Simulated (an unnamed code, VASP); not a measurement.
**SbC3: VASP beside the unnamed code**

The input POSCAR:

```
SbC3
1.0
    2.3228470000      3.5006950000      0.0000000000
    2.3228470000     -3.5006950000      0.0000000000
    0.0000000000      0.0000000000     -6.8136850000
Sb C
2 6
Direct
    0.2138000000      0.7862000000      0.7500000000
    0.7862000000      0.2138000000      0.2500000000
    0.6004000000      0.7056000000      0.7500000000
    0.7056000000      0.6004000000      0.2500000000
    0.0338000000      0.4458000000      0.9315000000
    0.0338000000      0.4458000000      0.5685000000
    0.4458000000      0.0338000000      0.0685000000
    0.4458000000      0.0338000000      0.4315000000
```

Contents of INCAR.step1:

```
SYSTEM = SbC3
PREC     = Accurate       ! precision mode
ENCUT    = 660            ! plane-wave cutoff, eV
ISMEAR   = -1             ! smearing method
SIGMA    = 0.0284         ! smearing width, eV
LREAL    = .FALSE.        ! projectors in reciprocal space
LASPH    = .TRUE.         ! aspherical terms in the spheres
NELM     = 120            ! most SCF steps
NBANDS   = 27             ! bands
GGA      = PE             ! functional
ALGO     = Normal         ! electronic algorithm
EDIFF    = 1E-5           ! SCF threshold, eV
LWAVE    = .TRUE.         ! write WAVECAR
LCHARG   = .FALSE.        ! write CHGCAR
GGA_COMPAT= .FALSE.
```

The input INCAR.step2:

```
SYSTEM = SbC3
PREC     = Accurate       ! precision mode
ENCUT    = 660            ! plane-wave cutoff, eV
EDIFF    = 1E-6           ! SCF threshold, eV
ISMEAR   = -1             ! smearing method
SIGMA    = 0.0284         ! smearing width, eV
LREAL    = .FALSE.        ! projectors in reciprocal space
LASPH    = .TRUE.         ! aspherical terms in the spheres
NELM     = 120            ! most SCF steps
ALGO     = Normal         ! electronic algorithm
ISIF     = 2              ! what is computed and relaxed
LWAVE    = .FALSE.        ! write WAVECAR
LCHARG   = .TRUE.         ! write CHGCAR
METAGGA  = R2SCAN         ! meta-GGA
LMIXTAU  = .TRUE.       
LELF     = .TRUE.         ! ELF
LVHAR    = .TRUE.       
NBANDS   = 27             ! bands
ISTART   = 1            
GGA_COMPAT= .FALSE.
```

KPOINTS

```
Automatic mesh
0
G
  5 5 3
  0 0 0
```

Input for the unnamed code:

```yaml
crystal:
  lattice:
    - [2.322847, 3.500695, 0.0]
    - [2.322847, -3.500695, 0.0]
    - [0.0, 0.0, -6.813685]
  atoms:
    - { symbol: Sb, position: [0.2138, 0.7862, 0.75] }
    - { symbol: Sb, position: [0.7862, 0.2138, 0.25] }
    - { symbol: C, position: [0.6004, 0.7056, 0.75] }
    - { symbol: C, position: [0.7056, 0.6004, 0.25] }
    - { symbol: C, position: [0.0338, 0.4458, 0.9315] }
    - { symbol: C, position: [0.0338, 0.4458, 0.5685] }
    - { symbol: C, position: [0.4458, 0.0338, 0.0685] }
    - { symbol: C, position: [0.4458, 0.0338, 0.4315] }
  symmetry: { tolerance: 0.0003 }
kpoints:
  mp_grid: { grid: [5, 5, 3], shift: [0, 0, 0] }
magnetization:
  spin_polarized: false
scf:
  occupations: { method: fermi_dirac, width: 0.0284 }
hamiltonian:
  pseudopotentials: { kind: paw }
  xc: r2scan
basis:
  ecutwfc: 500
output:
  forces: true
  stress: true
  eigenvalues: true
  write_density: true
  write_potential: true
  elf: true
  volumetric_format: npy
```

Alike in both runs: task single point; functional r2SCAN; k mesh 5 × 5 × 3; occupations fermi-dirac, width 0.0284 eV; no spin polarisation.

```csv
,VASP,unnamed code
version,VASP 6.6.1,unnamed code
potentials or method,"VASP PAW PBE potentials, release 64 (Sb, C), cutoff 660 eV",PAW plane waves
valence electrons in the cell,34,54
```

The unnamed code gave:

| Property | Result |
| --- | --- |
| gap on the k mesh at the Fermi level (eV) | none |
| rms of the force components (eV/Å) | 7.246 |

Problem. Which values does VASP return?

Solution. gap on the k mesh at the Fermi level (eV): none; rms of the force components (eV/Å): 7.718.

VASP's potentials were made for PBE, not for r2SCAN. Atom by atom the forces differ by 0.473 eV/Å (rms over components). A gap of «none» marks a metal or a gap that the smearing closes. VASP's potentials hold 34 valence electrons a cell and the unnamed code's 54, so a difference there can come from the potentials and not from the codes.

Neither program's run includes spin-orbit coupling.

Cost of the runs:

- unnamed code: 9.9 s of wall time on 1 thread of an Intel Xeon 6975P-C (Granite Rapids), started by `dft run input.yaml --threads 1 --pin off --max-ram 2560MiB --backend cpu --events-out ev --progress --plain --runs-dir out`.

Each run was timed once on a shared host, so it is rough. A run may also have computed things that aren't shown. The unnamed code was a development build.
